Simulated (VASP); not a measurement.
# Li2S in VASP: single point with PBE

Aim: the single point of Li2S with PBE.

Program: VASP 6.6.1. These are calculated values, not measurements. Logs are shortened: lines on timing, memory, paths and dates and some standing lists are left out, and cuts for length are marked.

## (1) The cell of the first run

The cell holds a wire or tube with vacuum around it, 9 atoms: a = 11.300 Å, b = 11.300 Å, c = 9.882 Å, α = 90.00°, β = 90.00°, γ = 90.00°.

## (2) Single point, PBE

Input file INCAR:

```
PREC = Accurate
ENCUT = 520
EDIFF = 1E-6
ISMEAR = 0
SIGMA = 0.05
LREAL = F
LASPH = T
NELM = 100
ALGO = Fast
ISIF = 2
LWAVE = F
LCHARG = F
GGA = PE
NBANDS = 28
```

Input file KPOINTS:

```
regular mesh
0
Gamma
  1 1 4
```

Input file POSCAR:

```
Li2S
1.0
   11.3000000000      0.0000000000      0.0000000000
    0.0000000000     11.3000000000      0.0000000000
    0.0000000000      0.0000000000      9.8824443926
Li S
6 3
Direct
    0.6030670125      0.5892586511      0.5833333333
    0.3969329875      0.5892586511      0.9166666667
    0.5000000000      0.4107413489      0.7500000000
    0.6030670125      0.5892586511      0.0833333333
    0.5000000000      0.4107413489      0.2500000000
    0.3969329875      0.5892586511      0.4166666667
    0.3969329875      0.5892586511      0.6666666667
    0.6030670125      0.5892586511      0.3333333333
    0.5000000000      0.4107413489      0.0000000000
```

Potentials or basis: VASP PAW PBE potentials, release 64 (Li_sv, S).

Launch:

```console
cat potpaw_PBE.64/Li_sv/POTCAR potpaw_PBE.64/S/POTCAR > POTCAR
mpirun -np 1 vasp_std > vasp.out
```

OUTCAR:

```text
PREC = Accurate
   ENCUT = 520
   EDIFF = 1E-6
   ISMEAR = 0
   LREAL = F
   LASPH = T
   NELM = 100
   ISIF = 2
   GGA = PE

 ion  position               nearest neighbor table
   1  0.603  0.589  0.583-   8 2.47   7 2.47
   2  0.397  0.589  0.917-   7 2.47   9 2.47
   3  0.500  0.411  0.750-   9 2.47   7 2.47
   4  0.603  0.589  0.083-   8 2.47   9 2.47
   5  0.500  0.411  0.250-   9 2.47   8 2.47
   6  0.397  0.589  0.417-   7 2.47   8 2.47
   7  0.397  0.589  0.667-   2 2.47   6 2.47   3 2.47   1 2.47
   8  0.603  0.589  0.333-   1 2.47   4 2.47   5 2.47   6 2.47
   9  0.500  0.411  0.000-   3 2.47   5 2.47   4 2.47   2 2.47

  LATTYP: Found a simple tetragonal cell.
 ALAT       =    11.3000000000
 C/A-ratio  =     0.8745526011

  Lattice vectors:

 A1 = (  11.3000000000,   0.0000000000,   0.0000000000)
 A2 = (   0.0000000000,  11.3000000000,   0.0000000000)
 A3 = (   0.0000000000,   0.0000000000,   9.8824443926)

Analysis of symmetry for initial positions (statically):
=====================================================================
 Subroutine PRICEL returns:
 Original cell was already a primitive cell.

 Routine SETGRP: Setting up the symmetry group for a
 simple tetragonal supercell.

 Subroutine GETGRP returns: Found  2 space group operations
 (whereof  2 operations were pure point group operations)
 out of a pool of 16 trial point group operations.

The static configuration has the point symmetry C_2 .

Analysis of symmetry for dynamics (positions and initial velocities):
=====================================================================
 Subroutine PRICEL returns:
 Original cell was already a primitive cell.

 Routine SETGRP: Setting up the symmetry group for a
 simple tetragonal supercell.

 Subroutine GETGRP returns: Found  2 space group operations
 (whereof  2 operations were pure point group operations)
 out of a pool of 16 trial point group operations.

The dynamic configuration has the point symmetry C_2 .

 Subroutine INISYM returns: Found  2 space group operations
 (whereof  2 operations are pure point group operations),
 and found     1 'primitive' translations

----------------------------------------------------------------------------------------

[... 88 lines left out ...]
   IBRION =     -1    ionic relax: 0-MD 1-quasi-New 2-CG
   NFREE  =      0    steps in history (QN), initial steepest desc. (CG)
   ISIF   =      2    stress and relaxation
   ISYM   =      2    0-nonsym 1-usesym 2-fastsym
   POTIM  = 0.5000    time-step for ionic-motion
   TEBEG  =    0.0;   TEEND  =   0.0 temperature during run
   PSTRESS=    0.0 pullay stress
   NELECT =      36.0000    total number of electrons
   NUPDOWN=      -1.0000    fix difference up-down
   EMIN   =  10.00;   EMAX   =-10.00  energy-range for DOS
   EFERMI =   0.00;   METHOD = LEGACY
   ISMEAR =     0;   SIGMA  =   0.05  broadening in eV -4-tet -1-fermi 0-gaus
   EFERMI_NEDOS =   21; number of points for ismear=-14 and -15
   IALGO  =     68    algorithm
   IMIX   =      4    mixing-type and parameters
     AMIX     =   0.40;   BMIX     =  1.00
     AMIX_MAG =   1.60;   BMIX_MAG =  1.00
  volume/ion in A,a.u.               =     140.21       946.18
  Fermi-wavevector in a.u.,A,eV,Ry     =   0.500229  0.945295  3.404568  0.250229
  Thomas-Fermi vector in A             =   1.508128
   LORBIT       =      0    0 simple, 1 ext, 2 COOP (PROOUT), +10 PAW based schemes
   GGA     = PE    functional components
   LHFCALC =     F    Hartree Fock is set to
   AEXX    =    0.0000 exact exchange contribution
   IVDW    =     0    specifies the selected vdW correction
   LEPSILON=     F    determine dielectric tensor
   LRPA    =     F    only Hartree local field effects (RPA)
 non-spin polarized calculation
 RMM-DIIS sequential band-by-band and
 Gauss-broadening in eV      SIGMA  =   0.05
  energy-cutoff  :      520.00
  volume of cell :     1261.89
 maximum number of plane-waves:     33988
   NGX = 43   NGY = 43   NGZ = 37

 number of electron      35.9999990 magnetization

 Free energy of the ion-electron system (eV)
  ---------------------------------------------------
  ext. energy  EPLUGINS =         0.00000000
  ---------------------------------------------------
  free energy    TOTEN  =       -29.61746311 eV

  energy without entropy =      -29.61746311  energy(sigma->0) =      -29.61746311

 E-fermi :  -3.2745     XC(G=0):  -1.9779

 val. band max:       -3.5515922018   @ k =   0.0000   0.0000   0.0000
 cond. band min:      -1.4944722601   @ k =   0.0000   0.0000   0.0000
 fundamental gap:      2.0571199417
 Fermi energy:        -3.2745217309

 k-point     1 :       0.0000    0.0000    0.0000
  band No.  band energies     occupation
      1     -49.4399      2.00000
      2     -49.4368      2.00000
      3     -49.4358      2.00000
      4     -49.4306      2.00000
      5     -49.4292      2.00000
      6     -49.4267      2.00000
[... 82 lines left out ...]
     27       1.1262      0.00000
     28       1.4077      0.00000

------------------------ aborting loop because EDIFF is reached ----------------------------------------

  FORCE on cell =-STRESS in cart. coord.  units (eV):
  Direction    XX          YY          ZZ          XY          YZ          ZX
  --------------------------------------------------------------------------------------
  -------------------------------------------------------------------------------------
  Total       -3.7850254     -3.7827446     -9.0988399      0.0000000      0.0000000      0.0196321
  in kB       -4.8057161     -4.8028203    -11.5524830      0.0000000      0.0000000      0.0249263
  external PRESSURE =      -7.0536731 kB  Pullay stress =       0.0000000 kB

 VOLUME and BASIS-vectors are now :
 -----------------------------------------------------------------------------
  energy-cutoff  :      520.00
  volume of cell :     1261.89
      direct lattice vectors                 reciprocal lattice vectors
    11.300000000  0.000000000  0.000000000     0.088495575  0.000000000  0.000000000
     0.000000000 11.300000000  0.000000000     0.000000000  0.088495575  0.000000000
     0.000000000  0.000000000  9.882444393     0.000000000  0.000000000  0.101189540

 POSITION                                       TOTAL-FORCE (eV/Angst)
 -----------------------------------------------------------------------------------
      6.81466      6.65862      5.76476        -0.642293      0.383809     -0.747219
      4.48534      6.65862      9.05891        -0.009409     -0.752436     -0.747470
      5.65000      4.64138      7.41183        -0.656901      0.362709      0.748101
      6.81466      6.65862      0.82354         0.009409     -0.752436      0.747470
      5.65000      4.64138      2.47061         0.656901      0.362709     -0.748101
      4.48534      6.65862      4.11769         0.642293      0.383809      0.747219
      4.48534      6.65862      6.58830         0.933872     -0.535545      0.000211
      6.81466      6.65862      3.29415        -0.933872     -0.535545     -0.000211
      5.65000      4.64138      0.00000        -0.000000      1.082926      0.000000
 -----------------------------------------------------------------------------------
    total drift:                                0.000000      0.000324      0.000000

  FREE ENERGIE OF THE ION-ELECTRON SYSTEM (eV)
  ---------------------------------------------------
  free  energy   TOTEN  =       -29.6174631094 eV

  energy  without entropy=      -29.6174631094  energy(sigma->0) =      -29.61746311
```

Wall time 7.5 min (1 thread of Intel Xeon Platinum 8259CL at 2.50GHz (Skylake/Cascade Lake), shared host); peak memory 1 GiB.

Results:

```yaml
Free_energy: -29.6175 eV
Largest_force: 1.083 eV/Å
Band_gap_on_the_k_mesh: 2.06 eV
```

Forces on the atoms (eV/Å):
```
Li  -0.642  0.384 -0.747
Li  -0.009 -0.752 -0.747
Li  -0.657  0.363  0.748
Li   0.009 -0.752  0.747
Li   0.657  0.363 -0.748
Li   0.642  0.384  0.747
S    0.934 -0.536  0.000
S   -0.934 -0.536  0.000
S    0.000  1.083  0.000
```

Levels at points of the mesh, in eV from the valence-band top:
```
           k point  band 14  band 15  band 16  band 17  band 18  band 19  band 20  band 21  band 22  band 23
(0.00, 0.00, 0.00)    -0.62    -0.53    -0.44    -0.44     0.00     2.06     3.16     3.16     3.69     3.78
(0.00, 0.00, 0.50)    -0.54    -0.54    -0.50    -0.24    -0.24     2.49     2.50     3.18     3.28     4.14
```

Caveat: the cutoff is under 1.25 times the usual one of these potentials, so pressure, stress and relaxed cells hold a basis-set (Pulay) error.
